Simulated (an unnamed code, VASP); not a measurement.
## CsGaB in VASP and in the unnamed code

```
Cs Ga B
1.0
     3.97418    0.00000    0.00000
     0.00000    3.97418    0.00000
     0.00000    0.00000    5.96767
Cs Ga B
1 1 1
Direct
  0.50000 0.50000 0.50000
  0.50000 0.50000 0.00000
  0.00000 0.00000 0.50000
```

Alike in both runs: task relaxation of cell and atoms; functional PBE; k mesh 4 × 4 × 4; occupations gaussian, width 0.1 eV; no spin polarisation.

|  | VASP | unnamed code |
| --- | --- | --- |
| version | VASP 6.6.1 | unnamed code |
| potentials or method | VASP PAW PBE potentials, release 64 (Cs_sv, Ga_d, B) | scalar-relativistic, plane waves, PAW |
| plane-wave cutoff (eV) | 600 | 420 |
| valence electrons in the cell | 25 | 25 |

```tsv
	VASP	unnamed code	unnamed code less VASP
gap on the k mesh at the Fermi level, each at its own relaxed structure (eV)	none	none	-
relaxed volume (Å³/atom)	40.31	39.59	-0.725
relaxed length of the cell vector where the two differ most in proportion (Å)	7.051	6.970	-0.0816
```

A gap of «none» marks a metal or a gap that the smearing closes.

The k mesh is coarse, so the values compare programs but aren't converged. Spin-orbit coupling is off throughout. Noted on VASP's run: the volume moved by over 15 %.

Time and hardware:

|  | VASP | unnamed code |
| --- | --- | --- |
| wall time | not given | 16 s |
| run on | 1 core | 1 thread |
| processor | AMD EPYC 7R43 (Zen 3) | Arm Neoverse V2 |
| launch command | `mpirun -np 1 vasp_std > vasp.out` | `dft run input.yaml --threads 1 --pin off --max-ram 2048MiB --backend cpu --events-out ev --progress --plain --runs-dir out` |

Each run was timed once on a host shared with other jobs, which can slow it. The unnamed code's time covers its whole relaxation, of 7 steps. The unnamed code was a development build. These times show the scale of the cost.
